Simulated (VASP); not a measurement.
Set up this calculation in VASP 6.6.1, as the native input.

| Quantity | Value |
| --- | --- |
| Task | single point |
| Functional | BLYP |
| Dispersion | D3(BJ) |
| Potentials or basis | VASP PAW PBE potentials, release 64 (Ba_sv, Ti_sv, O_h) |
| Cutoff | 1340 eV |
| k mesh | 4 × 4 × 4 |
| Occupations | gaussian, width 0.01 eV |
| Spin | no spin polarisation |
| Dipole correction | no |
| Further INCAR settings | ALGO = Normal; EDIFF = 1e-06; NBANDS = 28 |

The structure of BaTiO3 lies in POSCAR:

```
BaTiO3
1.0
    2.8440786527      1.6420295757      2.3345632454
   -2.8440786527      1.6420295757      2.3345632454
    0.0000000000     -3.2840591514      2.3345632454
Ba Ti O
1 1 3
Direct
   -0.0037125251     -0.0037125251     -0.0037125251
    0.4834178222      0.4834178222      0.4834178222
    0.5106730401      0.5106730401      0.0181486228
    0.0181486228      0.5106730401      0.5106730401
    0.5106730401      0.0181486228      0.5106730401
```

One way to write it, as run:

INCAR

```
  PREC = Accurate
  ENCUT = 1340
  EDIFF = 1E-6
  ISMEAR = 0
  SIGMA = 0.01
  LREAL = F
  LASPH = T
  NELM = 120
  ALGO = Normal
  ISIF = 2
  LWAVE = F
  LCHARG = F
  GGA = B5
  ALDAX = 1.0
  AGGAX = 1.0
  AGGAC = 1.0
  ALDAC = 0.0
  IVDW = 12
  VDW_S6 = 1.0
  VDW_S8 = 2.6996
  VDW_A1 = 0.4298
  VDW_A2 = 4.2359
  NBANDS = 28
  GGA_COMPAT = F
```

KPOINTS

```
Automatic mesh
0
Gamma
  4 4 4
```

Potentials or basis: VASP PAW PBE potentials, release 64 (Ba_sv, Ti_sv, O_h).

The run is started by

```console
$ cat potpaw_PBE.64/Ba_sv/POTCAR potpaw_PBE.64/Ti_sv/POTCAR potpaw_PBE.64/O_h/POTCAR > POTCAR
$ mpirun -np 1 vasp_std > vasp.out
```

Results of the run:

```json
{"Pressure": "1.7 GPa", "Largest force": "0.105 eV/Å", "Band gap on the k mesh": "2.44 eV (least direct gap 2.87 eV)", "Dispersion energy per atom": "-0.601 eV"}
```

Caveat: the PAW data sets were made with another functional, which shifts forces and pressure a little; spin-orbit coupling is left out, which moves the levels of the heavy elements.

Wall time 100 s on 1 thread of AMD EPYC 9R45 96-Core Processor (Zen 5), on a shared host, peak memory 0.36 GiB.
